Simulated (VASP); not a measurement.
# Al (P6_3/mmc) in VASP: vibrations by perturbation theory with LDA

Aim: the vibrations by perturbation theory of Al with LDA.

Everything below comes from runs of VASP 6.6.1. Logs are shortened: lines on timing, memory, paths and dates and some standing lists are left out, and cuts for length are marked.

## (1) The cell of the first run

The structure is hexagonal, space group P6_3/mmc (No. 194). Conventional cell: a = 2.720 Å, b = 2.720 Å, c = 8.926 Å, α = 90.00°, β = 90.00°, γ = 120.00°. Within 3.6 Å of Al (site symmetry -3m) lie 12 Al at 2.72 to 2.73 Å. Al (site symmetry -6m2) has 12 Al at 2.72 to 2.73 Å within 3.6 Å.

This isn't the form of Al at room conditions, which is fcc.

## (2) Vibrations by perturbation theory, LDA

Contents of INCAR:

```
  PREC = Accurate
  ENCUT = 520
  EDIFF = 1E-8
  ISMEAR = -1
  SIGMA = 0.15
  LREAL = F
  LASPH = T
  NELM = 60
  ALGO = Fast
  ISIF = 2
  LWAVE = F
  LCHARG = F
  NBANDS = 14
  IBRION = 8
  NSW = 1
```

Contents of KPOINTS:

```
regular mesh
0
Gamma
  18 18 6
```

Contents of POSCAR:

```
Al
1.0
    2.7200318425      0.0000000000      0.0000000000
   -1.3600159213      2.3556166747      0.0000000000
    0.0000000000      0.0000000000      8.9257406794
Al
4
Direct
    0.0000000000      0.0000000000      0.0000000000
    0.3333333333      0.6666666667      0.2500000000
    0.0000000000      0.0000000000      0.5000000000
    0.6666666667      0.3333333333      0.7500000000
```

Potentials or basis: VASP PAW LDA potentials, release 64 (Al).

Run with:

```
$ cat potpaw_LDA.64/Al/POTCAR > POTCAR
$ mpirun -np 1 vasp_std > vasp.out
```

OUTCAR:

```text
PREC = Accurate
   ENCUT = 520
   EDIFF = 1E-8
   ISMEAR = -1
   LREAL = F
   LASPH = T
   NELM = 60
   ISIF = 2
   IBRION = 8
   NSW = 1

 ion  position               nearest neighbor table
   1  0.000  0.000  0.000-   2 2.73   4 2.73   4 2.73   2 2.73   4 2.73   2 2.73
   2  0.333  0.667  0.250-   1 2.73   3 2.73   1 2.73   3 2.73   1 2.73   3 2.73
   3  0.000  0.000  0.500-   2 2.73   4 2.73   4 2.73   2 2.73   4 2.73   2 2.73
   4  0.667  0.333  0.750-   1 2.73   3 2.73   1 2.73   3 2.73   1 2.73   3 2.73

  LATTYP: Found a hexagonal cell.
 ALAT       =     2.7200318425
 C/A-ratio  =     3.2814838929

  Lattice vectors:

 A1 = (   2.7200318425,   0.0000000000,   0.0000000000)
 A2 = (  -1.3600159213,   2.3556166747,   0.0000000000)
 A3 = (   0.0000000000,   0.0000000000,   8.9257406794)

Analysis of symmetry for initial positions (statically):
=====================================================================
 Subroutine PRICEL returns:
 Original cell was already a primitive cell.

 Routine SETGRP: Setting up the symmetry group for a
 hexagonal supercell.

 Subroutine GETGRP returns: Found 24 space group operations
 (whereof 12 operations were pure point group operations)
 out of a pool of 24 trial point group operations.

The static configuration has the point symmetry D_3d.
 The point group associated with its full space group is D_6h.

Analysis of symmetry for dynamics (positions and initial velocities):
=====================================================================
 Subroutine PRICEL returns:
 Original cell was already a primitive cell.

 Routine SETGRP: Setting up the symmetry group for a
 hexagonal supercell.

 Subroutine GETGRP returns: Found 24 space group operations
 (whereof 12 operations were pure point group operations)
 out of a pool of 24 trial point group operations.

The dynamic configuration has the point symmetry D_3d.
 The point group associated with its full space group is D_6h.

 Subroutine INISYM returns: Found 24 space group operations
 (whereof 12 operations are pure point group operations),
 and found     1 'primitive' translations

----------------------------------------------------------------------------------------

                                     Primitive cell

  volume of cell :      57.1904

  direct lattice vectors                    reciprocal lattice vectors
     2.720031843  0.000000000  0.000000000     0.367642755  0.212258644  0.000000000
    -1.360015921  2.355616675  0.000000000     0.000000000  0.424517287  0.000000000
     0.000000000  0.000000000  8.925740679     0.000000000  0.000000000  0.112035520

  length of vectors
     2.720031843  2.720031843  8.925740679     0.424517287  0.424517287  0.112035520

  position of ions in fractional coordinates (direct lattice)
     0.000000000  0.000000000  0.000000000
     0.333333333  0.666666667  0.250000000
     0.000000000  0.000000000  0.500000000
     0.666666667  0.333333333  0.750000000

  ion indices of the primitive-cell ions
   primitive index   ion index
                 1           1
                 2           2
                 3           3
                 4           4

[... 129 lines left out ...]
  band No.  band energies     occupation
      1      -2.7628      2.00000
      2      -0.9248      2.00000
      3      -0.9244      2.00000
      4       4.1986      2.00000
      5       4.7022      2.00000
      6      12.9789      0.00000
      7      12.9944      0.00000
      8      21.1340      0.00000
      9      21.1341      0.00000
     10      21.1612      0.00000
     11      21.1614      0.00000
     12      22.0847      0.00000
     13      22.0914      0.00000
     14      22.1723      0.00000
[... 377 lines left out ...]
      1       2.6090      2.00000
      2       4.3238      2.00000
      3       4.3382      2.00000
      4       5.3803      2.00000
      5       7.1949      2.00000
      6       7.2033      2.00000
      7       9.2877      1.18621
      8       9.9813      0.02820
      9      11.8243      0.00000
     10      11.9894      0.00000
     11      13.5166      0.00000
     12      14.0384      0.00000
     13      14.4979      0.00000
     14      18.0421      0.00000

 [... further k-points ...]
[... 5 lines left out ...]
  --------------------------------------------------------------------------------------
  -------------------------------------------------------------------------------------
  Total        3.9847096      3.9847096      3.9830557     -0.0000000      0.0000000      0.0000000
  in kB      111.6308884    111.6308884    111.5845550     -0.0000000      0.0000000      0.0000000
  external PRESSURE =     111.6154440 kB  Pullay stress =       0.0000000 kB

 VOLUME and BASIS-vectors are now :
 -----------------------------------------------------------------------------
  energy-cutoff  :      520.00
  volume of cell :       57.19
      direct lattice vectors                 reciprocal lattice vectors
     2.720031843  0.000000000  0.000000000     0.367642755  0.212258644  0.000000000
    -1.360015921  2.355616675  0.000000000     0.000000000  0.424517287  0.000000000
     0.000000000  0.000000000  8.925740679     0.000000000  0.000000000  0.112035520

 POSITION                                       TOTAL-FORCE (eV/Angst)
 -----------------------------------------------------------------------------------
      0.00000      0.00000      0.00000         0.000000      0.000000      0.000000
     -0.00000      1.57041      2.23144        -0.000000     -0.000000     -0.000000
      0.00000      0.00000      4.46287         0.000000      0.000000      0.000000
      1.36002      0.78521      6.69431        -0.000000      0.000000      0.000000
 -----------------------------------------------------------------------------------
    total drift:                               -0.000000      0.000000     -0.000000

  FREE ENERGIE OF THE ION-ELECTRON SYSTEM (eV)
  ---------------------------------------------------
  free  energy   TOTEN  =       -16.5684559642 eV

  energy  without entropy=      -16.4631540159  energy(sigma->0) =      -16.51580499

[... ionic steps 2 to 3 ...]

--------------------------------------- Ionic step        4  -------------------------------------------

------------------------ aborting loop because EDIFF is reached ----------------------------------------
[... 11 lines left out ...]
[... ionic steps 8 to 8 ...]

--------------------------------------- Ionic step        9  -------------------------------------------

 Free energy of the ion-electron system (eV)
  ---------------------------------------------------
  ---------------------------------------------------
  free energy    TOTEN  =        -0.01927893 eV

  energy without entropy =       -0.01927892

------------------------ aborting loop because EDIFF is reached ----------------------------------------

 INTERNAL STRAIN TENSOR  FOR ION    2  DIRECTION 3   (eV/Angst):
 -----------------------------------------------------------------------------
    -0.01279  0.00000 -0.00000
     0.00000 -0.01279 -0.00000
     0.00000 -0.00000  0.01991

 INTERNAL STRAIN TENSOR FOR ION    4 for displacements in x,y,z  (eV/Angst):
          X           Y           Z          XY          YZ          ZX
  --------------------------------------------------------------------------------
  x     0.00000    -0.00000     0.00000    -0.75656     0.00000     0.00000
  y    -0.75656     0.75656    -0.00000    -0.00000     0.00000     0.00000
  z     0.00000    -0.00000     0.00000     0.00000     0.00000     0.00000

 SECOND DERIVATIVES (NOT SYMMETRIZED)
 ------------------------------------
               1X          1Y          1Z          2X          2Y          2Z          3X          3Y          3Z          4X          4Y          4Z
  1X    -1.401029    0.000000    0.000000    0.806402   -0.000000    0.000000   -0.211775    0.000000    0.000000    0.806402   -0.000000    0.000000
  1Y     0.000000   -1.401029    0.000000   -0.000000    0.806402    0.000000    0.000000   -0.211775    0.000000   -0.000000    0.806402    0.000000
  1Z     0.000000   -0.000000   -7.703978   -0.000000    0.000000    3.837977    0.000000   -0.000000    0.028023   -0.000000    0.000000    3.837977
  2X     0.806114   -0.000000   -0.000000   -1.745018    0.000000    0.000000    0.806114   -0.000000    0.000000    0.132791   -0.000000    0.000000
  2Y    -0.000000    0.806114    0.000000    0.000000   -1.745018    0.000000   -0.000000    0.806114    0.000000   -0.000000    0.132791    0.000000
  2Z     0.000000   -0.000000    3.837226    0.000000   -0.000000   -7.632096    0.000000    0.000000    3.837226   -0.000000    0.000000   -0.042356
  3X    -0.211775    0.000000    0.000000    0.806402   -0.000000    0.000000   -1.401029    0.000000    0.000000    0.806402   -0.000000    0.000000
  3Y     0.000000   -0.211775    0.000000   -0.000000    0.806402    0.000000    0.000000   -1.401029    0.000000   -0.000000    0.806402    0.000000
  3Z    -0.000000    0.000000    0.028023    0.000000    0.000000    3.837977    0.000000    0.000000   -7.703978    0.000000   -0.000000    3.837977
  4X     0.806114   -0.000000   -0.000000    0.132791   -0.000000    0.000000    0.806114   -0.000000    0.000000   -1.745018    0.000000    0.000000
  4Y    -0.000000    0.806114    0.000000   -0.000000    0.132791    0.000000   -0.000000    0.806114    0.000000    0.000000   -1.745018    0.000000
  4Z     0.000000   -0.000000    3.837226   -0.000000    0.000000   -0.042356    0.000000    0.000000    3.837226    0.000000   -0.000000   -7.632096

 Eigenvectors and eigenvalues of the dynamical matrix
 ----------------------------------------------------

   1 f  =   11.791842 THz    74.090328 2PiTHz  393.333507 cm-1    48.767118 meV
             X         Y         Z           dx          dy          dz
      0.000000  0.000000  0.000000    -0.000000    0.000000   -0.500024
     -0.000000  1.570411  2.231435     0.000000    0.000000    0.499976
      0.000000  0.000000  4.462870    -0.000000    0.000000   -0.500024
      1.360016  0.785206  6.694306    -0.000000   -0.000000    0.499976
[... 71 lines left out ...]
  12 f/i=    0.000577 THz     0.003624 2PiTHz    0.019239 cm-1     0.002385 meV
             X         Y         Z           dx          dy          dz
      0.000000  0.000000  0.000000    -0.000000    0.000000   -0.499976
     -0.000000  1.570411  2.231435    -0.000000    0.000000   -0.500024
      0.000000  0.000000  4.462870    -0.000000    0.000000   -0.499976
      1.360016  0.785206  6.694306    -0.000000    0.000000   -0.500024

--------------------------------------------------------------------------------------------------------

 ELASTIC MODULI CONTR FROM IONIC RELAXATION (kBar)
 Direction    XX          YY          ZZ          XY          YZ          ZX
 --------------------------------------------------------------------------------
 XX         -17.0788     17.0788     -0.0000      0.0000      0.0000      0.0000
 YY          17.0788    -17.0788      0.0000      0.0000      0.0000      0.0000
 ZZ          -0.0000      0.0000     -0.0000      0.0000      0.0000      0.0000
 XY           0.0000      0.0000      0.0000    -17.0788      0.0000      0.0000
 YZ           0.0000      0.0000      0.0000      0.0000      0.0000      0.0000
 ZX           0.0000      0.0000      0.0000      0.0000      0.0000      0.0000
 --------------------------------------------------------------------------------
```

It took 8.1 min on 1 thread of Intel Xeon 6975P-C (Granite Rapids), shared host; peak memory 0.92 GiB.

Results:

```
Highest phonon frequency at Γ : 393 cm⁻¹
```

Phonon frequencies in cm⁻¹ (negative: imaginary):
```
              q point                                frequencies
(0.000, 0.000, 0.000)  0 0 0 109 109 138 138 180 180 277 279 393
```

Caveat: the cell stands under pressure or tension, which shifts response properties.
